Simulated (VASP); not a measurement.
# ZrN in VASP: single point with PBE+D3(BJ)

Aim: the single point of ZrN with PBE+D3(BJ).

All numbers are computed with VASP 6.6.1; they aren't measurements. Logs are shortened: lines on timing, memory, paths and dates and some standing lists are left out, and cuts for length are marked.

**1. The cell of the first run**

The cell holds a slab with vacuum, 16 atoms: a = 6.244 Å, b = 6.244 Å, c = 26.112 Å, α = 90.00°, β = 90.00°, γ = 120.00°.

**2. Single point, PBE+D3(BJ)**

File INCAR:

```
ALGO = Normal
DIPOL = 0.5 0.5 0.675
EDIFF = 1E-6
ENCUT = 520
GGA = PE
GGA_COMPAT = F
IDIPOL = 3
ISIF = 2
ISMEAR = 1
IVDW = 12
LASPH = T
LCHARG = T
LDIPOL = T
LELF = T
LREAL = F
LVACPOTAV = T
LVHAR = T
LWAVE = F
NBANDS = 82
NELM = 120
NELMDL = -8
PREC = Accurate
SIGMA = 0.1
```

File KPOINTS:

```
k-points
0
Gamma
  6 6 1
```

File POSCAR:

```
ZrN
1.0
    5.4073332884      3.1219253297      0.0000000000
   -5.4073332884      3.1219253297      0.0000000000
    0.0000000000      0.0000000000     26.1124077732
Zr N
8 8
Direct
    0.0000000000      0.3333333333      0.5943470607
    1.0020977500      0.8308741532      0.6001592271
    0.4954430699      0.3312355834      0.6001592271
    0.5024591802      0.8378902634      0.6001592271
    0.3337770972      0.5010533514      0.7097706266
    0.3333333333      1.0000000000      0.7112524940
    0.8322799819      0.4993904125      0.7097706266
    0.8339429209      0.9995562361      0.7097706266
    0.1771335424      0.6709104913      0.6460255293
    0.1604436155      0.1561997909      0.6460255293
    0.6666666667      0.6666666667      0.6456478702
    0.6624228421      0.1728897178      0.6460255293
    0.5014177170      0.8324730795      0.7442233951
    0.5008602538      0.3356113042      0.7442233951
   -0.0022779708      0.8319156163      0.7442233951
    0.0000000000      0.3333333333      0.7429443698
```

Potentials or basis: VASP PAW PBE potentials, release 64 (Zr_sv, N).

Launch:

```bash
cat potpaw_PBE.64/Zr_sv/POTCAR potpaw_PBE.64/N/POTCAR > POTCAR
mpirun -np 1 vasp_std > vasp.out
```

OUTCAR:

```text
EDIFF = 1E-6
   ENCUT = 520
   GGA = PE
   ISIF = 2
   ISMEAR = 1
   IVDW = 12
   LASPH = T
   LREAL = F
   NELM = 120
   NELMDL = -8
   PREC = Accurate
 IVDW          = 12

 ion  position               nearest neighbor table
   1  0.000  0.333  0.594-  10 2.27  12 2.27   9 2.27   3 3.10   4 3.10   2 3.10   2 3.15   3 3.15
                             4 3.15   8 3.51   5 3.51   7 3.51
   2  0.002  0.831  0.600-  10 2.13  11 2.17   9 2.17   3 3.10   4 3.10   1 3.10   4 3.14   3 3.14
                             1 3.15   7 3.38   8 3.39   6 3.41
   3  0.495  0.331  0.600-  12 2.13  11 2.17  10 2.17   2 3.10   4 3.10   1 3.10   4 3.14   2 3.14
                             1 3.15   5 3.38   7 3.39   6 3.41
   4  0.502  0.838  0.600-   9 2.13  11 2.17  12 2.17   2 3.10   3 3.10   1 3.10   3 3.14   2 3.14
                             1 3.15   8 3.38   5 3.39   6 3.41
   5  0.334  0.501  0.710-  16 2.00  13 2.01  14 2.01   9 2.43  11 2.46  10 2.50   6 3.12   7 3.12
                             8 3.12   8 3.13   7 3.13   6 3.13   3 3.38   4 3.39   1 3.51
   6  0.333  0.000  0.711-  15 2.01  13 2.01  14 2.01  10 2.46   9 2.46  12 2.46   8 3.12   5 3.12
                             7 3.12   5 3.13   7 3.13   8 3.13   2 3.41   3 3.41   4 3.41
   7  0.832  0.499  0.710-  16 2.00  14 2.01  15 2.01  12 2.43  11 2.46   9 2.50   6 3.12   8 3.12
                             5 3.12   5 3.13   8 3.13   6 3.13   2 3.38   3 3.39   1 3.51
   8  0.834  1.000  0.710-  16 2.00  15 2.01  13 2.01  10 2.43  11 2.46  12 2.50   6 3.12   7 3.12
                             5 3.12   5 3.13   7 3.13   6 3.13   4 3.38   2 3.39   1 3.51
   9  0.177  0.671  0.646-   4 2.13   2 2.17   1 2.27   5 2.43   6 2.46   7 2.50
  10  0.160  0.156  0.646-   2 2.13   3 2.17   1 2.27   8 2.43   6 2.46   5 2.50
  11  0.667  0.667  0.646-   4 2.17   2 2.17   3 2.17   7 2.46   8 2.46   5 2.46
  12  0.662  0.173  0.646-   3 2.13   4 2.17   1 2.27   7 2.43   6 2.46   8 2.50
  13  0.501  0.832  0.744-   5 2.01   6 2.01   8 2.01
  14  0.501  0.336  0.744-   7 2.01   6 2.01   5 2.01
  15  0.998  0.832  0.744-   8 2.01   6 2.01   7 2.01
  16  0.000  0.333  0.743-   8 2.00   5 2.00   7 2.00

  LATTYP: Found a hexagonal cell.
 ALAT       =     6.2438506593
 C/A-ratio  =     4.1820999889

  Lattice vectors:

 A1 = (   5.4073332884,   3.1219253297,   0.0000000000)
 A2 = (  -5.4073332884,   3.1219253297,   0.0000000000)
 A3 = (   0.0000000000,   0.0000000000,  26.1124077732)

Analysis of symmetry for initial positions (statically):
=====================================================================
 Subroutine PRICEL returns:
 Original cell was already a primitive cell.

 Routine SETGRP: Setting up the symmetry group for a
 hexagonal supercell.

 Subroutine GETGRP returns: Found  3 space group operations
 (whereof  1 operations were pure point group operations)
 out of a pool of 24 trial point group operations.

[... 145 lines left out ...]
   IMIX   =      4    mixing-type and parameters
     AMIX     =   0.40;   BMIX     =  1.00
     AMIX_MAG =   1.60;   BMIX_MAG =  1.00
  volume/ion in A,a.u.               =      55.10       371.84
  Fermi-wavevector in a.u.,A,eV,Ry     =   0.877998  1.659176 10.488470  0.770881
  Thomas-Fermi vector in A             =   1.998024
   LORBIT       =      0    0 simple, 1 ext, 2 COOP (PROOUT), +10 PAW based schemes
   GGA     = PE    functional components
   LHFCALC =     F    Hartree Fock is set to
   AEXX    =    0.0000 exact exchange contribution
   IVDW    =    12    specifies the selected vdW correction
   LEPSILON=     F    determine dielectric tensor
   LRPA    =     F    only Hartree local field effects (RPA)
 non-spin polarized calculation
 Methfessel and Paxton  Order N= 1 SIGMA  =   0.10
  energy-cutoff  :      520.00
  volume of cell :      881.62
 maximum number of plane-waves:     23786
 NGX is ok and might be reduce to    48
   NGX = 23   NGY = 23   NGZ = 97

 dipolmoment           0.000000      0.000000     -0.003451 electrons x Angstroem

 number of electron     135.9999995 magnetization

 dipolmoment           0.000000      0.000000      0.394407 electrons x Angstroem

 Free energy of the ion-electron system (eV)
  ---------------------------------------------------
  ext. energy  EPLUGINS =         0.00000000
  ---------------------------------------------------
  free energy    TOTEN  =      -146.49694935 eV

  energy without entropy =     -146.48239437  energy(sigma->0) =     -146.49209769

 E-fermi :  -2.0886     XC(G=0):  -3.4566

 val. band max:       -2.0948092703   @ k =   0.3333   0.3333   0.0000
 cond. band min:      -2.0801846377   @ k =   0.3333   0.0000   0.0000
 fundamental gap:      0.0146246325
 Fermi energy:        -2.0885631281

 k-point     1 :       0.0000    0.0000    0.0000
  band No.  band energies     occupation
      1     -51.1754      2.00000
      2     -51.0510      2.00000
      3     -51.0283      2.00000
      4     -51.0283      2.00000
      5     -50.0391      2.00000
      6     -49.8875      2.00000
[... 653 lines left out ...]
     79       0.7591      0.00000
     80       0.8334      0.00000
 [bands above 80 left out]

------------------------ aborting loop because EDIFF is reached ----------------------------------------

 Edisp (eV)   -4.13704

 E8    (eV) :    -1.9635

  FORCE on cell =-STRESS in cart. coord.  units (eV):
  Direction    XX          YY          ZZ          XY          YZ          ZX
  --------------------------------------------------------------------------------------
  -------------------------------------------------------------------------------------
  Total      29.31435    29.31435    -1.47697     0.00000     0.00000     0.00000
  in kB      53.27313    53.27313    -2.68411     0.00000     0.00000     0.00000
  external pressure =       34.62 kB  Pullay stress =        0.00 kB

 VOLUME and BASIS-vectors are now :
 -----------------------------------------------------------------------------
  energy-cutoff  :      520.00
  volume of cell :      881.62
      direct lattice vectors                 reciprocal lattice vectors
     5.407333288  3.121925330  0.000000000     0.092467021  0.160157578  0.000000000
    -5.407333288  3.121925330  0.000000000    -0.092467021  0.160157578  0.000000000
     0.000000000  0.000000000 26.112407773     0.000000000  0.000000000  0.038295971

 POSITION                                       TOTAL-FORCE (eV/Angst)
 -----------------------------------------------------------------------------------
     -1.80244      1.04064     15.51983         0.000000      0.000000     -0.719482
     -4.48147      2.60048     15.67160         0.077213      0.077547      0.414641
      0.88792      2.58083     15.67160         0.028551     -0.105641      0.414641
     -1.81379      4.18447     15.67160        -0.105764      0.028095      0.414641
     -0.90452      2.60628     18.53382        -0.032110     -0.039195     -0.259771
      1.80244      1.04064     18.57252         0.000000      0.000000     -0.104987
[... 8 lines left out ...]
      0.89657      5.71199     19.43346         0.010940      0.045289      0.028836
     -1.80244      1.04064     19.40007         0.000000      0.000000      0.189699
 -----------------------------------------------------------------------------------
    total drift:                                0.000002     -0.000002      0.000314

  FREE ENERGIE OF THE ION-ELECTRON SYSTEM (eV)
  ---------------------------------------------------
  free  energy   TOTEN  =      -150.6339847602 eV

  energy  without entropy=     -150.6194297802  energy(sigma->0) =     -150.62913310

 vacuum level on the upper side and lower side of the slab         4.729         2.616
```

OSZICAR:

```text
N       E                     dE             d eps       ncg     rms          rms(c)
DAV:   1     0.144507929031E+04    0.14451E+04   -0.66307E+04  1640   0.139E+03
DAV:   2     0.156399824595E+02   -0.14294E+04   -0.13946E+04  1736   0.396E+02
DAV:   3    -0.162437623544E+03   -0.17808E+03   -0.17574E+03  1668   0.120E+02
DAV:   4    -0.180866331476E+03   -0.18429E+02   -0.18219E+02  2416   0.379E+01
[... 28 lines left out ...]
DAV:  33    -0.146496936283E+03   -0.80441E-05   -0.33153E-07   830   0.190E-03    0.113E-03
DAV:  34    -0.146496943520E+03   -0.72376E-05   -0.34622E-07   886   0.159E-03    0.466E-04
DAV:  35    -0.146496946186E+03   -0.26651E-05   -0.13919E-07   806   0.943E-04    0.740E-04
DAV:  36    -0.146496948453E+03   -0.22677E-05   -0.12605E-07   864   0.732E-04    0.412E-04
DAV:  37    -0.146496949347E+03   -0.89418E-06   -0.79160E-08   764   0.684E-04
   1 F= -.15063398E+03 E0= -.15062913E+03  d E =-.145550E-01
```

Run time: 42 min. Hardware: 1 thread of Oxide Virtual Turin-like, shared host; peak memory 1.1 GiB.

What came out:

```yaml
Free_energy: -150.6340 eV
Largest_force: 0.719 eV/Å
Band_gap_on_the_k_mesh: zero (bands 68 and 69 overlap by 0.08 eV)
Dispersion_energy_per_atom: -0.259 eV
```

Forces on the atoms (eV/Å):
```
Zr   0.000  0.000 -0.719
Zr   0.077  0.078  0.415
Zr   0.029 -0.106  0.415
Zr  -0.106  0.028  0.415
Zr  -0.032 -0.039 -0.260
Zr   0.000  0.000 -0.105
Zr   0.050 -0.008 -0.260
Zr  -0.018  0.047 -0.260
N   -0.296 -0.161  0.047
N    0.008  0.337  0.047
N    0.000  0.000 -0.056
N    0.288 -0.175  0.047
N   -0.045 -0.013  0.029
N    0.034 -0.032  0.029
N    0.011  0.045  0.029
N    0.000  0.000  0.190
```
